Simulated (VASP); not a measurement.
AlCo (WC type): single point with PBE

AlCo (WC type):

```
Co Al
1.0
     2.72899    0.00000    0.00000
    -1.36449    2.36337    0.00000
     0.00000    0.00000    3.78836
Co Al
1 1
Direct
  0.00000 0.00000 0.00000
  0.33333 0.66667 0.50000
```

```yaml
Program: VASP 6.6.1
Task: single point
Functional: PBE
Potentials_or_basis: VASP PAW PBE potentials, release 64 (Co, Al)
Cutoff: 520 eV
k_mesh: 14 × 14 × 12
Occupations: fermi-dirac, width 0.1 eV
Spin: no spin polarisation
Dipole_correction: no
Further_INCAR_settings: ALGO = Normal; EDIFF = 1e-07; NBANDS = 13
```

| Quantity | Value |
| --- | --- |
| Pressure | 0.0 GPa |
| Band gap on the k mesh | zero (bands 6 and 7 overlap by 1.56 eV) |

Stress tensor (GPa, compression positive):
```
 0.14  0.00  0.00
 0.00  0.14  0.00
 0.00  0.00 -0.29
```

Levels at points of the mesh, in eV from the Fermi level:
```csv
k point,band 3,band 4,band 5,band 6,band 7,band 8,band 9,band 10
"(0.00, 0.00, 0.00)",-1.30,-1.30,-1.05,-0.52,-0.52,3.92,13.20,13.20
"(0.50, 0.00, 0.00)",-2.68,-2.49,-0.87,0.11,1.33,5.15,6.68,7.94
"(0.00, 0.00, 0.50)",-1.62,-1.29,-1.29,-0.63,-0.63,10.76,14.50,14.50
"(0.50, 0.00, 0.50)",-2.88,-1.11,-1.05,-0.69,0.12,2.30,3.46,10.33
```

Run time: 67 s on 1 thread of Intel Xeon 8259CL, on a shared host, peak memory 0.18 GiB.

Caveat: the run has no spin polarisation. Spin polarisation is off, so any magnetic state and its effect on volume and gap are missing.
